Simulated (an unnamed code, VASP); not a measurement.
Given: the input of a run of the unnamed code on I.

The input input.yaml:

```yaml
crystal:
  lattice:
    - [3.635035, -2.39502, 0.0]
    - [3.635035, 2.39502, 0.0]
    - [0.0, 0.0, 9.79344]
  atoms:
    - { symbol: I, position: [0.6493, 0.3507, 0.3844] }
    - { symbol: I, position: [0.1493, 0.8507, 0.1156] }
    - { symbol: I, position: [0.3507, 0.6493, 0.6156] }
    - { symbol: I, position: [0.8507, 0.1493, 0.8844] }
hamiltonian:
  xc: { exchange: pbe, correlation: pbe, exx: { coeff: 0.25, omega: 0.1 } }
  pseudopotentials: { kind: paw }
kpoints:
  mp_grid: { grid: [4, 4, 2] }
scf:
  occupations: { method: fermi_dirac, width: 0.05 }
output:
  forces: true
  stress: true
  eigenvalues: true
```

Potentials or basis: unnamed-code PAW.

Run with:

```bash
$ dft run input.yaml --threads 2 --pin off --max-ram 5632MiB --backend cpu --events-out ev --progress --plain --runs-dir out
```

Task: Translate it to VASP 6.6.1. Potentials there: VASP PAW PBE potentials, release 64 (I).

Result: As run (the cutoff follows the program's own potentials):

Contents of POSCAR:

```
I
1.0
    3.6350350000     -2.3950200000      0.0000000000
    3.6350350000      2.3950200000      0.0000000000
    0.0000000000      0.0000000000      9.7934400000
I
4
Direct
    0.6493000000      0.3507000000      0.3844000000
    0.1493000000      0.8507000000      0.1156000000
    0.3507000000      0.6493000000      0.6156000000
    0.8507000000      0.1493000000      0.8844000000
```

Contents of INCAR.step1:

```
PREC     = Accurate       # precision mode
ENCUT    = 520            # plane-wave cutoff, eV
EDIFF    = 1E-5           # SCF threshold, eV
ISMEAR   = -1             # smearing method
SIGMA    = 0.05           # smearing width, eV
LREAL    = F              # projectors in reciprocal space
LASPH    = T              # aspherical terms in the spheres
NELM     = 60             # most SCF steps
ALGO     = Normal         # electronic algorithm
ISIF     = 2              # what is computed and relaxed
LWAVE    = T              # write WAVECAR
LCHARG   = F              # write CHGCAR
NBANDS   = 22             # bands
GGA      = PE             # functional
```

INCAR.step2

```
PREC     = Accurate       # precision mode
ENCUT    = 520            # plane-wave cutoff, eV
EDIFF    = 1E-7           # SCF threshold, eV
ISMEAR   = -1             # smearing method
SIGMA    = 0.05           # smearing width, eV
LREAL    = F              # projectors in reciprocal space
LASPH    = T              # aspherical terms in the spheres
NELM     = 60             # most SCF steps
ALGO     = Normal         # electronic algorithm
ISIF     = 2              # what is computed and relaxed
LWAVE    = F              # write WAVECAR
LCHARG   = F              # write CHGCAR
GGA      = PE             # functional
LHFCALC  = T              # exact exchange
AEXX     = 0.25           # exact-exchange fraction
HFSCREEN = 0.1            # screening, 1/A
PRECFOCK = Normal       
NBANDS   = 22             # bands
ISTART   = 1
```

The input KPOINTS:

```
Automatic mesh
0
Gamma
  4 4 2
```

Potentials or basis: VASP PAW PBE potentials, release 64 (I).

Run with:

```console
$ cat potpaw_PBE.64/I/POTCAR > POTCAR
$ cp INCAR.step1 INCAR
$ mpirun -np 1 vasp_std > vasp.out
$ cp INCAR.step2 INCAR
$ mpirun -np 1 vasp_std > vasp.out
```

Both were run:

|  | VASP | unnamed code | unnamed code less VASP |
| --- | --- | --- | --- |
| gap on the k mesh at the Fermi level (eV) | 2.47 | 2.46 | -0.007 |
| least direct gap on the mesh (eV) | 2.69 | 2.69 | 0.000 |
| pressure (GPa) | 0.8 | 0.9 | +0.16 |
| traceless stress, the component that is largest in VASP (GPa) | 0.21 | 0.09 | -0.121 |
| rms of the force components (eV/Å) | 0.114 | 0.140 | +0.0255 |

VASP's potentials were made for PBE, not for PBE-based screened hybrid. Atom by atom the forces differ by 0.027 eV/Å (rms over components). The functional is the same, so the differences come from potentials, cutoffs and numerics. VASP's potentials hold 28 valence electrons a cell and the unnamed code's 68, so a difference there can come from the potentials and not from the codes.

Spin-orbit coupling is off throughout.

Run times:

|  | unnamed code | VASP |
| --- | --- | --- |
| wall time | 63 s | not given |
| run on | 2 threads | 1 core |
| processor | Intel Xeon 6975P-C (Granite Rapids) | AMD EPYC 7R13 (Zen 3) |
| launch command | `dft run input.yaml --threads 2 --pin off --max-ram 5632MiB --backend cpu --events-out ev --progress --plain --runs-dir out` | `mpirun -np 1 vasp_std > vasp.out` |

Each run was timed once on a host shared with other jobs, which can slow it. A run may also have computed things that aren't shown. The unnamed code was a development build.
